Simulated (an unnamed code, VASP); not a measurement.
# WSe2: VASP beside the unnamed code

File INCAR:

```
PREC = Accurate
ENCUT = 520
EDIFF = 1E-6
ISMEAR = 0
SIGMA = 0.05
LREAL = False
LASPH = True
NELM = 80
ALGO = Normal
ISIF = 2
LWAVE = False
LCHARG = False
GGA = PS
NBANDS = 20
```

KPOINTS

```
Automatic mesh
0
Gamma
  12 12 2
```

Contents of POSCAR:

```
WSe2
1.0
    3.3179375931      0.0000000000      0.0000000000
   -1.6589687966      2.8734182438      0.0000000000
    0.0000000000      0.0000000000     16.6581424200
W Se
1 2
Direct
    0.0134546155      0.0269092310      0.0000000000
    0.3176725432      0.6353450865      0.0997865200
    0.3176725432      0.6353450865      0.9002134800
```

Input for the unnamed code:

```yaml
crystal:
  lattice:
    - [3.3179375931, 0.0, 0.0]
    - [-1.6589687966, 2.8734182438, 0.0]
    - [0.0, 0.0, 16.65814242]
  atoms:
    - { symbol: W, position: [0.0134546155, 0.026909231, 0.0] }
    - { symbol: Se, position: [0.3176725432, 0.6353450865, 0.09978652] }
    - { symbol: Se, position: [0.3176725432, 0.6353450865, 0.90021348] }
basis:
  ecutwfc: 420
kpoints:
  mp_grid: { grid: [12, 12, 2] }
hamiltonian:
  xc: pbesol
scf:
  occupations: { method: gaussian, width: 0.05 }
output:
  forces: true
  stress: true
  eigenvalues: true
```

Change from the starting cell: mode 6 (241.7 1/cm) frozen in, largest displacement -0.090 Å.

Alike in both runs: task single point; functional PBEsol; k mesh 12 × 12 × 2; occupations gaussian, width 0.05 eV; no spin polarisation.

```csv
,VASP,unnamed code
version,VASP 6.6.1,unnamed code
potentials or method,"VASP PAW PBE potentials, release 64 (W_sv, Se)","scalar-relativistic, plane waves, PAW"
plane-wave cutoff (eV),520,420
valence electrons in the cell,26,46
```

|  | VASP | unnamed code | unnamed code less VASP |
| --- | --- | --- | --- |
| gap on the k mesh at the Fermi level (eV) | 1.49 | 1.49 | +0.004 |
| least direct gap on the mesh (eV) | 1.49 | 1.49 | +0.004 |
| rms of the force components (eV/Å) | 1.296 | 1.287 | -0.0090 |

VASP's potentials were made for PBE, not for PBEsol. Atom by atom the forces differ by 0.029 eV/Å (rms over components). VASP's potentials hold 26 valence electrons a cell and the unnamed code's 46, so a difference there can come from the potentials and not from the codes.

Neither program's run includes spin-orbit coupling.

Time and hardware:

|  | VASP | unnamed code |
| --- | --- | --- |
| wall time | not given | 21 s |
| run on | 1 core | 2 threads |
| processor | AMD EPYC 7R13 | Intel Xeon Platinum 8175M (Skylake/Cascade Lake) |
| launch command | `mpirun -np 1 vasp_std > vasp.out` | `dft run input.yaml --threads 2 --pin off --max-ram 5120MiB --backend cpu --events-out ev --progress --plain --runs-dir out` |

Each time is that of a single run on a shared host, so it is rough. A run may also have computed things that aren't shown. The unnamed code was a development build. These times show the scale of the cost.
